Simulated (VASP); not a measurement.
# Ge (P1) in VASP: single point with PBE

Aim: the single point of Ge with PBE.

Program: VASP 6.6.1. These are calculated values, not measurements. Logs are shortened: lines on timing, memory, paths and dates and some standing lists are left out, and cuts for length are marked.

**1. The cell of the first run**

The typed cell holds 8 atoms: a = 4.081 Å, b = 6.816 Å, c = 7.840 Å, α = 115.78°, β = 89.99°, γ = 90.01°.

**2. Single point, PBE**

File INCAR:

```
ALGO     = Normal         # electronic algorithm
EDIFF    = 1E-6           # SCF threshold, eV
ENCUT    = 520            # plane-wave cutoff, eV
GGA      = PE             # functional
ISIF     = 2              # what is computed and relaxed
ISMEAR   = 0              # smearing method
LASPH    = True           # aspherical terms in the spheres
LCHARG   = False          # write CHGCAR
LREAL    = False          # projectors in reciprocal space
LWAVE    = False          # write WAVECAR
NBANDS   = 66             # bands
NELM     = 100            # most SCF steps
PREC     = Accurate       # precision mode
SIGMA    = 0.2            # smearing width, eV
```

File KPOINTS:

```
k-points
0
Gamma
  6 4 4
```

File POSCAR:

```
Ge
1.0
    0.0005668794     -0.0000677784      4.0811427354
   -6.8160941403      0.0006679016     -0.0007980058
    3.4087200239     -7.0598835869      0.0003633404
Ge
8
Direct
    0.0002607306      0.5163140183      0.6647965224
   -0.0003494703      0.4836902950      0.3352640134
    0.0000787492      0.1483657501      0.6647456841
    0.0000095347      0.8515563083      0.3351989633
    0.4996116765      0.2737443667      0.1780129129
    0.5002978397      0.7263140847      0.8220022724
    0.5000726819      0.9045227705      0.1781362379
    0.5000182578      0.0954924064      0.8218433934
```

Potentials or basis: VASP PAW PBE potentials, release 64 (Ge_d).

Run with:

```sh
> cat potpaw_PBE.64/Ge_d/POTCAR > POTCAR
> mpirun -np 1 vasp_std > vasp.out
```

OUTCAR:

```text
EDIFF = 1E-6
   ENCUT = 520
   GGA = PE
   ISIF = 2
   ISMEAR = 0
   LASPH = True
   LREAL = False
   NELM = 100
   PREC = Accurate

 ion  position               nearest neighbor table
   1  0.000  0.516  0.665-   6 2.49   6 2.49   2 2.49   3 2.51
   2  1.000  0.484  0.335-   5 2.49   5 2.49   1 2.49   4 2.51
   3  0.000  0.148  0.665-   8 2.49   8 2.49   4 2.49   1 2.51
   4  0.000  0.852  0.335-   7 2.49   7 2.49   3 2.49   2 2.51
   5  0.500  0.274  0.178-   2 2.49   2 2.49   8 2.51   7 2.52
   6  0.500  0.726  0.822-   1 2.49   1 2.49   7 2.51   8 2.52
   7  0.500  0.905  0.178-   4 2.49   4 2.49   6 2.51   5 2.52
   8  0.500  0.095  0.822-   3 2.49   3 2.49   5 2.51   6 2.52

  LATTYP: Found a triclinic cell.
 ALAT       =     6.8160942197
 B/A-ratio  =     1.1500047864
 C/A-ratio  =     0.5987509333
 COS(alpha) =     0.0001008759
 COS(beta)  =     0.0002559804
 COS(gamma) =     0.4346066969

  Lattice vectors:

 A1 = (   6.8160941403,  -0.0006679016,   0.0007980058)
 A2 = (   3.4073741164,   7.0592156853,   0.0004346654)
 A3 = (   0.0005668794,  -0.0000677784,   4.0811427354)

Analysis of symmetry for initial positions (statically):
=====================================================================
 Subroutine PRICEL returns:
 Original cell was already a primitive cell.

 Routine SETGRP: Setting up the symmetry group for a
 triclinic supercell.

 Subroutine GETGRP returns: Found  1 space group operations
 (whereof  1 operations were pure point group operations)
 out of a pool of  2 trial point group operations.

The static configuration has the point symmetry C_1 .

Analysis of symmetry for dynamics (positions and initial velocities):
=====================================================================
 Subroutine PRICEL returns:
 Original cell was already a primitive cell.

 Routine SETGRP: Setting up the symmetry group for a
 triclinic supercell.

 Subroutine GETGRP returns: Found  1 space group operations
 (whereof  1 operations were pure point group operations)
 out of a pool of  2 trial point group operations.

The dynamic configuration has the point symmetry C_1 .

 Subroutine INISYM returns: Found  1 space group operations
 (whereof  1 operations are pure point group operations),
 and found     1 'primitive' translations

[... 109 lines left out ...]
   NSW    =      0    number of steps for IOM
   IBRION =     -1    ionic relax: 0-MD 1-quasi-New 2-CG
   NFREE  =      0    steps in history (QN), initial steepest desc. (CG)
   ISIF   =      2    stress and relaxation
   ISYM   =      2    0-nonsym 1-usesym 2-fastsym
   POTIM  = 0.5000    time-step for ionic-motion
   TEBEG  =    0.0;   TEEND  =   0.0 temperature during run
   PSTRESS=    0.0 pullay stress
   NELECT =     112.0000    total number of electrons
   NUPDOWN=      -1.0000    fix difference up-down
   EMIN   =  10.00;   EMAX   =-10.00  energy-range for DOS
   EFERMI =   0.00;   METHOD = LEGACY
   ISMEAR =     0;   SIGMA  =   0.20  broadening in eV -4-tet -1-fermi 0-gaus
   EFERMI_NEDOS =   21; number of points for ismear=-14 and -15
   IALGO  =     38    algorithm
   IMIX   =      4    mixing-type and parameters
     AMIX     =   0.40;   BMIX     =  1.00
     AMIX_MAG =   1.60;   BMIX_MAG =  1.00
  volume/ion in A,a.u.               =      24.55       165.65
  Fermi-wavevector in a.u.,A,eV,Ry     =   1.357634  2.565556 25.077853  1.843170
  Thomas-Fermi vector in A             =   2.484536
   LORBIT       =      0    0 simple, 1 ext, 2 COOP (PROOUT), +10 PAW based schemes
   GGA     = PE    functional components
   LHFCALC =     F    Hartree Fock is set to
   AEXX    =    0.0000 exact exchange contribution
   IVDW    =     0    specifies the selected vdW correction
   LEPSILON=     F    determine dielectric tensor
   LRPA    =     F    only Hartree local field effects (RPA)
 non-spin polarized calculation
 Gauss-broadening in eV      SIGMA  =   0.20
  energy-cutoff  :      520.00
  volume of cell :      196.38
 maximum number of plane-waves:      5323
   NGX = 15   NGY = 25   NGZ = 29

 number of electron     111.9999985 magnetization

 Free energy of the ion-electron system (eV)
  ---------------------------------------------------
  ext. energy  EPLUGINS =         0.00000000
  ---------------------------------------------------
  free energy    TOTEN  =       -35.68430731 eV

  energy without entropy =      -35.67747712  energy(sigma->0) =      -35.68089221

 E-fermi :   4.2772     XC(G=0):  -9.5020

 val. band max:        4.2748351518   @ k =   0.0000  -0.0000   0.5000
 cond. band min:       4.3273581345   @ k =   0.0000  -0.0000   0.5000
 fundamental gap:      0.0525229827
 Fermi energy:         4.2771870364

 k-point     1 :       0.0000    0.0000    0.0000
  band No.  band energies     occupation
      1     -20.5507      2.00000
      2     -20.5334      2.00000
      3     -20.5280      2.00000
      4     -20.5159      2.00000
      5     -20.5127      2.00000
      6     -20.5002      2.00000
[... 1645 lines left out ...]
     65       8.4413      0.00000
     66       8.8489      0.00000

 [... further k-points ...]

------------------------ aborting loop because EDIFF is reached ----------------------------------------

  FORCE on cell =-STRESS in cart. coord.  units (eV):
  Direction    XX          YY          ZZ          XY          YZ          ZX
  --------------------------------------------------------------------------------------
  -------------------------------------------------------------------------------------
  Total        0.0651794      0.0938260      0.0377969      0.0082420      0.0000342     -0.0115473
  in kB        0.5317735      0.7654898      0.3083702      0.0672434      0.0002794     -0.0942097
  external PRESSURE =       0.5352112 kB  Pullay stress =       0.0000000 kB

 VOLUME and BASIS-vectors are now :
 -----------------------------------------------------------------------------
  energy-cutoff  :      520.00
  volume of cell :      196.38
      direct lattice vectors                 reciprocal lattice vectors
     0.000566879 -0.000067778  4.081142735    -0.000028687 -0.000001241  0.245029415
    -6.816094140  0.000667902 -0.000798006    -0.146718532 -0.070840034  0.000019203
     3.408720024 -7.059883587  0.000363340    -0.000013880 -0.141652097 -0.000002351

 POSITION                                       TOTAL-FORCE (eV/Angst)
 -----------------------------------------------------------------------------------
     -1.25314     -4.69304      0.00089        -0.004741     -0.005970     -0.001559
     -2.15349     -2.36667      4.07945         0.004837      0.006617      0.001712
      1.25466     -4.69293      0.00044         0.003634     -0.007160     -0.000258
     -4.66169     -2.36590     -0.00052        -0.005693      0.006889      0.000138
     -1.25879     -1.25660      2.03883         0.007539      0.000670      0.001523
     -2.14837     -5.80279      2.04151        -0.005496      0.000583     -0.000713
     -5.55781     -1.25705      2.04021        -0.003650      0.002045     -0.001311
      2.15083     -5.80209      2.04087         0.003571     -0.003673      0.000468
 -----------------------------------------------------------------------------------
    total drift:                               -0.000105      0.000070      0.000037

  FREE ENERGIE OF THE ION-ELECTRON SYSTEM (eV)
  ---------------------------------------------------
  free  energy   TOTEN  =       -35.6843073119 eV

  energy  without entropy=      -35.6774771153  energy(sigma->0) =      -35.68089221
```

OSZICAR:

```text
N       E                     dE             d eps       ncg     rms          rms(c)
DAV:   1     0.136463606179E+04    0.13646E+04   -0.52375E+04  8222   0.458E+03
DAV:   2     0.239750150849E+03   -0.11249E+04   -0.10921E+04  6864   0.111E+03
DAV:   3    -0.103494168999E+02   -0.25010E+03   -0.24014E+03  7112   0.269E+02
DAV:   4    -0.350539165504E+02   -0.24704E+02   -0.23970E+02  7944   0.897E+01
DAV:   5    -0.359934103196E+02   -0.93949E+00   -0.93069E+00  7656   0.192E+01    0.603E+00
DAV:   6    -0.357864387513E+02    0.20697E+00   -0.36842E-01 10488   0.502E+00    0.351E+00
DAV:   7    -0.356731736159E+02    0.11327E+00   -0.28264E-01  7564   0.586E+00    0.343E-01
DAV:   8    -0.356805121086E+02   -0.73385E-02   -0.55278E-02  7804   0.617E+00    0.207E-01
DAV:   9    -0.356830824371E+02   -0.25703E-02   -0.98201E-03 10076   0.159E+00    0.119E-01
DAV:  10    -0.356841280639E+02   -0.10456E-02   -0.27488E-03  7212   0.413E-01    0.287E-02
DAV:  11    -0.356842788585E+02   -0.15079E-03   -0.27159E-04  7744   0.132E-01    0.148E-02
DAV:  12    -0.356842997806E+02   -0.20922E-04   -0.41544E-05  7534   0.336E-01    0.507E-03
DAV:  13    -0.356843066024E+02   -0.68217E-05   -0.43118E-05  7622   0.765E-02    0.375E-03
DAV:  14    -0.356843073119E+02   -0.70954E-06   -0.55870E-06  6982   0.364E-02
   1 F= -.35684307E+02 E0= -.35680892E+02  d E =-.683020E-02
```

stdout:

```text
POSCAR found type information on POSCAR Ge
 POSCAR found :  1 types and       8 ions
 scaLAPACK will be used
 LDA part: xc-table for (Slater+PW92), standard interpolation
 POSCAR, INCAR and KPOINTS ok, starting setup
 FFT: planning ... GRIDC
 FFT: planning ... GRID_SOFT
 FFT: planning ... GRID
 WAVECAR not read
 entering main loop
```

It took 6.5 min on 1 thread of Intel Xeon 6975P-C (Granite Rapids), shared host; peak memory 0.58 GiB.

What came out:

```
Free energy            : -35.6843 eV
Pressure               : 0.1 GPa
Largest force          : 0.009 eV/Å
Band gap on the k mesh : 0.05 eV
```

Forces on the atoms (eV/Å):
```
Ge  -0.005 -0.006 -0.002
Ge   0.005  0.007  0.002
Ge   0.004 -0.007  0.000
Ge  -0.006  0.007  0.000
Ge   0.008  0.001  0.002
Ge  -0.005  0.001 -0.001
Ge  -0.004  0.002 -0.001
Ge   0.004 -0.004  0.000
```

Levels at points of the mesh, in eV from the valence-band top:
```csv
k point,band 52,band 53,band 54,band 55,band 56,band 57,band 58,band 59,band 60,band 61
"(0.00, 0.00, 0.00)",-1.43,-1.24,-0.91,-0.74,-0.59,0.24,0.49,1.31,1.60,2.08
"(0.50, 0.00, 0.00)",-2.68,-2.68,-2.64,-1.43,-1.31,1.54,1.61,2.70,2.98,3.01
"(0.00, 0.50, 0.00)",-2.05,-2.05,-1.50,-1.27,-1.03,0.67,1.08,1.26,1.45,2.20
"(0.50, 0.50, 0.00)",-2.91,-2.28,-2.24,-2.02,-1.35,0.60,0.88,1.33,1.43,1.94
"(0.00, 0.00, 0.50)",-2.25,-1.40,-0.46,-0.06,0.00,0.05,0.58,1.08,1.21,2.86
"(0.50, 0.00, 0.50)",-2.78,-2.59,-2.46,-2.41,-2.32,0.65,0.92,2.08,2.33,3.05
"(0.00, 0.50, 0.50)",-2.06,-2.05,-1.50,-1.27,-1.03,0.67,1.08,1.26,1.45,2.20
"(0.50, 0.50, 0.50)",-2.91,-2.28,-2.24,-2.02,-1.35,0.60,0.88,1.33,1.43,1.94
```

A k mesh can miss the band edges.
